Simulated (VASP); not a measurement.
VN2: single point with PBE

The system is VN2.

```
V N
1.0
    -2.15075    2.15075    2.49135
     2.15075   -2.15075    2.49135
     2.15075    2.15075   -2.49135
V N
2 4
Direct
  0.25000 0.25000 0.00000
  0.75000 0.75000 0.00000
  0.11510 0.61510 0.73020
  0.61510 0.88490 0.50000
  0.88490 0.38490 0.26980
  0.38490 0.11510 0.50000
```

| Quantity | Value |
| --- | --- |
| Program | VASP 6.6.1 |
| Task | single point |
| Functional | PBE |
| Potentials or basis | VASP PAW PBE potentials, release 64 (V_sv, N) |
| Cutoff | 520 eV |
| k mesh | 10 × 10 × 10, shifted |
| Occupations | gaussian, width 0.1 eV |
| Spin | no spin polarisation |
| Dipole correction | no |
| Further INCAR settings | ALGO = Normal; EDIFF = 1e-06; NBANDS = 32 |

```yaml
Pressure: -0.3 GPa
Largest_force: 0.368 eV/Å
Band_gap_on_the_k_mesh: zero (band 23 reaches 11.66 eV, above the bottom of band 24 at 11.33 eV)
```

Forces on the atoms (eV/Å):
```
V    0.000  0.000  0.000
V    0.000  0.000  0.000
N   -0.261 -0.261  0.000
N    0.261 -0.261  0.000
N    0.261  0.261  0.000
N   -0.261  0.261  0.000
```

Stress tensor (GPa, compression positive):
```
 0.26  0.00  0.00
 0.00  0.26  0.00
 0.00  0.00 -1.39
```

Levels at points of the mesh, in eV from the Fermi level:
| k point | band 21 | band 22 | band 23 | band 24 | band 25 | band 26 |
| --- | --- | --- | --- | --- | --- | --- |
| (0.05, 0.05, 0.05) | -2.76 | -2.53 | -2.45 | 0.63 | 0.88 | 1.05 |

Run time: 67 s on 1 thread of Intel(R) Xeon(R) 6975P-C (Granite Rapids) (shared host), peak memory 0.24 GiB.

Caveat: the run has no spin polarisation. With open d or f shells a metallic result of PBE can be an artefact of self-interaction; +U or a hybrid may open a gap.
